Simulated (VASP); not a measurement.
**TiAl3: relaxation of cell and atoms with PBEsol+D3(BJ)**

TiAl3:

```xyz
4
Lattice="-1.9111 1.9111 4.2807 1.9111 -1.9111 4.2807 1.9111 1.9111 -4.2807" Properties=species:S:1:pos:R:3 pbc="T T T"
Ti    0.0000    0.0000    0.0000
Al    1.9111    0.0000    2.1403
Al    0.0000    1.9111    2.1403
Al    0.0000    0.0000    4.2807
```

| Item | Value |
| --- | --- |
| Program | VASP 6.6.1 |
| Task | relaxation of cell and atoms |
| Functional | PBEsol |
| Dispersion | D3(BJ) |
| Potentials or basis | VASP PAW PBE potentials, release 64 (Ti_sv, Al) |
| Cutoff | 600 eV |
| k mesh | 10 × 10 × 10 |
| Occupations | fermi-dirac, width 0.05 eV |
| Spin | no spin polarisation |
| Dipole correction | no |
| Further INCAR settings | ALGO = Fast; EDIFF = 1e-06; IBRION = 2; EDIFFG = -0.01; NSW = 60; ISIF = 3 |

| Item | Value |
| --- | --- |
| Relaxed volume | 15.01 Å³/atom |
| Relaxed cell | a = 4.991 Å, b = 4.991 Å, c = 4.991 Å, α = 135.59°, β = 135.59°, γ = 64.61° |
| Space group after relaxing (to 0.1 Å) | I4/mmm (No. 139) |
| Energy gained by relaxing | 9.6 meV/atom |
| Ionic steps | 6 |
| Pressure after relaxing | -0.1 GPa |
| Band gap on the k mesh | zero (an odd number of electrons rules out a gap without spin polarisation) |
| Dispersion energy per atom | -0.425 eV |

The path:
| step | energy change (eV) | largest force (eV/Å) | pressure (GPa) | volume (Å³) |
| --- | --- | --- | --- | --- |
| 1 | 0.0000 | 0.0000 | -4.61 | 62.54 |
| 2 | -0.0249 | 0.0000 | 3.04 | 58.56 |
| 3 | -0.0382 | 0.0000 | 0.03 | 59.98 |
| 4 | -0.0382 | 0.0000 | -0.07 | 60.03 |
| 5 | -0.0383 | 0.0000 | -0.10 | 60.03 |
| 6 | -0.0383 | 0.0000 | -0.09 | 60.03 |

Final structure:
```
Ti Al
1.0
    -1.88617    1.88617    4.21830
     1.88617   -1.88617    4.21830
     1.88617    1.88617   -4.21830
Ti Al
1 3
Cartesian
  0.0000 0.0000 0.0000
  1.8862 0.0000 2.1092
  0.0000 1.8862 2.1092
  0.0000 0.0000 4.2183
```

Levels at points of the mesh, in eV from the Fermi level:
| k point | band 7 | band 8 | band 9 | band 10 | band 11 | band 12 | band 13 | band 14 |
| --- | --- | --- | --- | --- | --- | --- | --- | --- |
| (0.00, 0.00, 0.00) | -2.66 | -1.51 | -1.27 | -1.27 | 0.88 | 1.84 | 1.84 | 2.24 |
| (0.50, 0.00, 0.00) | -3.72 | -2.92 | -1.09 | -0.28 | 0.53 | 1.91 | 2.16 | 2.87 |
| (0.50, 0.50, 0.00) | -4.44 | -3.87 | -2.73 | -2.22 | -1.03 | 1.88 | 2.05 | 2.79 |
| (0.50, 0.50, 0.50) | -2.09 | -0.90 | -0.90 | -0.26 | 0.72 | 0.72 | 1.01 | 3.15 |

Run time: 9 min on 1 thread of AMD EPYC 9R45 96-Core Processor (Zen 5), with other jobs on the host, peak memory 0.32 GiB.

Caveat: the PAW data sets were made with another functional, which shifts forces and pressure a little.
